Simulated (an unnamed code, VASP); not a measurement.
# Lu2Sc3N in VASP and in the unnamed code

```
CELL_PARAMETERS angstrom
4.05214 0.00000 0.00000
-2.02607 3.50926 0.00000
0.00000 0.00000 7.57374
ATOMIC_POSITIONS crystal
Lu 0.66667 0.33333 0.23545
Lu 0.66667 0.33333 0.76455
Sc 0.00000 0.00000 0.50000
Sc 0.33333 0.66667 0.00000
Sc 0.33333 0.66667 0.50000
N 0.00000 0.00000 0.00000
```

Change from the starting cell: species swapped into the Ce2NiGe3 type (P-6m2, No. 187).

Alike in both runs: task relaxation of cell and atoms; functional PBE; k mesh 6 × 6 × 2; occupations gaussian, width 0.1 eV; no spin polarisation.

|  | VASP | unnamed code |
| --- | --- | --- |
| version | VASP 6.6.1 | unnamed code |
| potentials or method | VASP PAW PBE potentials, release 64 (Lu, Sc_sv, N), cutoff 600 eV | scalar-relativistic, plane waves, PAW |
| valence electrons in the cell | 88 | 88 |

VASP gave:

- gap on the k mesh at the Fermi level, each at its own relaxed structure (eV): none
- relaxed volume (Å³/atom): 22.02
- relaxed length of the cell vector where the two differ most in proportion (Å): 9.250

**Question.** Estimate the unnamed code's values.

**Answer.** gap on the k mesh at the Fermi level, each at its own relaxed structure (eV): none; relaxed volume (Å³/atom): 22.00; relaxed length of the cell vector where the two differ most in proportion (Å): 9.434.

A gap of «none» marks a metal or a gap that the smearing closes.

The k mesh is coarse, so the values compare programs but aren't converged. Neither program's run includes spin-orbit coupling. Noted on VASP's run: the volume moved by over 15 %.

Time and hardware:

|  | VASP | unnamed code |
| --- | --- | --- |
| wall time | not given | 122 s |
| run on | 1 core | 1 thread |
| processor | AMD EPYC 9R45 (Zen 5) | Arm Neoverse V2 |
| launch command | `mpirun -np 1 vasp_std > vasp.out` | `dft run input.yaml --threads 1 --pin off --max-ram 2560MiB --backend cpu --events-out ev --progress --plain --runs-dir out` |

Each run was timed once on a shared host, so it is rough. The unnamed code's time covers its whole relaxation, of 11 steps. The unnamed code was a development build.
